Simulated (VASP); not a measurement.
**ZnS: relaxation of cell and atoms with PBE**

Crystal: ZnS.

```
CELL_PARAMETERS angstrom
3.82366 0.00000 0.00000
-1.91183 3.31139 0.00000
0.00000 0.00000 6.25471
ATOMIC_POSITIONS crystal
Zn 0.33333 0.66667 0.00000
Zn 0.66667 0.33333 0.50000
S 0.33333 0.66667 0.38500
S 0.66667 0.33333 0.88500
```

```yaml
Program: VASP 6.6.1
Task: relaxation of cell and atoms
Functional: PBE
Potentials_or_basis: VASP PAW PBE potentials, release 64 (Zn, S)
Cutoff: 600 eV
k_mesh: 6 × 6 × 4
Occupations: gaussian, width 0.05 eV
Spin: no spin polarisation
Dipole_correction: no
Further_INCAR_settings: ALGO = Normal; EDIFF = 1e-07; IBRION = 2; EDIFFG = -0.03; NSW = 80; ISIF = 3
```

The relaxed volume is 20.22 Å³/atom, the relaxed cell is a = 3.852 Å, b = 3.852 Å, c = 6.294 Å, α = 90.00°, β = 90.00°, γ = 120.00° and the space group after relaxing (to 0.1 Å) is P6_3mc (No. 186). The energy gained by relaxing is 7.2 meV/atom, the ionic steps are 6 and the pressure after relaxing is 0.0 GPa. The largest force after relaxing is 0.012 eV/Å. The band gap on the k mesh is 2.08 eV.

Forces in eV/Å, atoms in the order of the input:
```
Zn   0.000  0.000  0.012
Zn   0.000  0.000  0.012
S    0.000  0.000 -0.012
S    0.000  0.000 -0.012
```

Stress tensor (GPa, compression positive):
```
-0.05  0.00  0.00
 0.00 -0.05  0.00
 0.00  0.00  0.19
```

The path:
| step | energy change (eV) | largest force (eV/Å) | pressure (GPa) | volume (Å³) |
| --- | --- | --- | --- | --- |
| 1 | 0.0000 | 0.3120 | 1.73 | 79.19 |
| 2 | -0.0227 | 0.1006 | -0.59 | 81.67 |
| 3 | -0.0230 | 0.1219 | -0.37 | 81.41 |
| 4 | -0.0263 | 0.0631 | -0.10 | 81.07 |
| 5 | -0.0274 | 0.0073 | 0.15 | 80.77 |
| 6 | -0.0289 | 0.0120 | 0.03 | 80.88 |

Final structure:
```cif
data_structure
_symmetry_space_group_name_H-M 'P 1'
_symmetry_Int_Tables_number 1
_cell_length_a 3.8521
_cell_length_b 3.8521
_cell_length_c 6.2940
_cell_angle_alpha 90.000
_cell_angle_beta 90.000
_cell_angle_gamma 120.000
_cell_volume 80.88
loop_
_atom_site_label
_atom_site_type_symbol
_atom_site_fract_x
_atom_site_fract_y
_atom_site_fract_z
_atom_site_occupancy
Zn1 Zn 0.33333 0.66667 0.00476 1
Zn2 Zn 0.66667 0.33333 0.50476 1
S1 S 0.33333 0.66667 0.38024 1
S2 S 0.66667 0.33333 0.88024 1
```

Levels at points of the mesh, in eV from the valence-band top:
```csv
k point,band 15,band 16,band 17,band 18,band 19,band 20,band 21,band 22
"(0.00, 0.00, 0.00)",-0.86,-0.05,0.00,0.00,2.08,3.02,6.32,6.32
"(0.50, 0.00, 0.00)",-3.12,-2.14,-1.59,-0.85,3.67,4.19,5.17,6.94
"(0.00, 0.00, 0.50)",-0.45,-0.45,-0.45,-0.45,3.46,3.46,6.77,6.77
"(0.50, 0.00, 0.50)",-1.54,-1.54,-1.54,-1.54,3.55,3.55,5.25,5.25
```

Wall time 5.1 min on 1 thread of Oxide Virtual Turin-like Processor, with other jobs on the host, peak memory 0.2 GiB.

PBE gaps usually lie below the measured ones, often by a third to a half. PBE usually gives volumes a little too large and moduli too small.
